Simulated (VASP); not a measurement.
# GaBiSe2: single point with PBE

The system is GaBiSe2.

```
CELL_PARAMETERS angstrom
5.29216 0.00000 0.00000
0.00000 5.29216 0.00000
0.00000 0.00000 3.10331
ATOMIC_POSITIONS crystal
Ga 0.00000 0.00000 0.00000
Bi 0.50000 0.50000 0.50000
Se 0.50000 0.00000 0.00000
Se 0.00000 0.50000 0.00000
```

* Program: VASP 6.6.1
* Task: single point
* Functional: PBE
* Potentials or basis: VASP PAW PBE potentials, release 64 (Ga_d, Bi_d, Se)
* Cutoff: 500 eV
* k mesh: 4 × 4 × 6
* Occupations: gaussian, width 0.1 eV
* Spin: no spin polarisation

- Pressure: 8.9 GPa
- Band gap on the k mesh: zero (bands 20 and 21 overlap by 2.77 eV)

Stress tensor (GPa, compression positive):
```
8.46 0.00 0.00
0.00 8.46 0.00
0.00 0.00 9.64
```

Levels at points of the mesh, in eV from the Fermi level:
| k point | band 17 | band 18 | band 19 | band 20 | band 21 | band 22 | band 23 | band 24 |
| --- | --- | --- | --- | --- | --- | --- | --- | --- |
| (0.00, 0.00, 0.00) | -3.84 | -3.84 | -0.36 | 0.82 | 3.14 | 4.56 | 4.56 | 5.76 |
| (0.50, 0.00, 0.00) | -2.22 | -1.41 | 0.22 | 0.46 | 1.01 | 2.76 | 4.34 | 5.37 |
| (0.50, 0.50, 0.00) | -1.59 | -0.85 | -0.85 | 0.58 | 0.58 | 1.23 | 1.79 | 1.79 |
| (0.00, 0.00, 0.50) | -4.32 | -4.04 | -2.20 | -1.95 | -1.95 | -1.13 | -1.13 | 0.80 |
| (0.50, 0.00, 0.50) | -4.20 | -3.79 | -2.96 | -0.92 | -0.43 | 0.09 | 1.59 | 2.80 |
| (0.50, 0.50, 0.50) | -5.92 | -1.67 | -1.46 | -1.13 | 1.49 | 2.92 | 2.92 | 3.41 |

Run time: 33 s on 1 thread of Intel(R) Xeon(R) Processor (Emerald Rapids), with other jobs on the host, peak memory 0.22 GiB.

Caveat: the cell stands under pressure; spin-orbit coupling is left out, which moves the levels of the heavy elements.
